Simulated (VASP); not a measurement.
Set up this calculation in VASP 6.6.1, as the native input.

- Task: single point
- Functional: PBEsol
- Potentials or basis: VASP PAW PBE potentials, release 64 (Ti_sv, Co)
- Cutoff: 520 eV
- k mesh: 12 × 12 × 12
- Occupations: gaussian, width 0.15 eV
- Spin: no spin polarisation
- Dipole correction: no
- Further INCAR settings: ALGO = Fast; EDIFF = 1e-06; NBANDS = 39

The structure of TiCo2 lies in POSCAR:

```
TiCo2
1.0
    0.0000000000      3.2763183082      3.2763183082
    3.2763183082      0.0000000000      3.2763183082
    3.2763183082      3.2763183082      0.0000000000
Ti Co
2 4
Direct
    0.5000000000      0.5000000000      0.5000000000
    0.7500000000      0.7500000000      0.7500000000
    0.1250000000      0.1250000000      0.1250000000
    0.6250000000      0.1250000000      0.1250000000
    0.1250000000      0.1250000000      0.6250000000
    0.1250000000      0.6250000000      0.1250000000
```

One way to write it, as run:

INCAR

```
ALGO = Fast
EDIFF = 1E-6
ENCUT = 520
GGA = PS
ISIF = 2
ISMEAR = 0
LASPH = True
LCHARG = False
LREAL = False
LWAVE = False
NBANDS = 39
NELM = 100
PREC = Accurate
SIGMA = 0.15
```

KPOINTS

```
k-points
0
Gamma
  12 12 12
```

Potentials or basis: VASP PAW PBE potentials, release 64 (Ti_sv, Co).

The run is started by

```console
$ cat potpaw_PBE.64/Ti_sv/POTCAR potpaw_PBE.64/Co/POTCAR > POTCAR
$ mpirun -np 1 vasp_std > vasp.out
```

Results of the run:

```json
{"Pressure": "-0.6 GPa", "Band gap on the k mesh": "zero (bands 30 and 31 overlap by 0.81 eV)"}
```

Caveat: the PAW data sets were made with another functional, which shifts forces and pressure a little; the run has no spin polarisation.

It took 4.1 min on 1 thread of Intel(R) Xeon(R) 6975P-C (Granite Rapids) (shared host), peak memory 0.31 GiB.
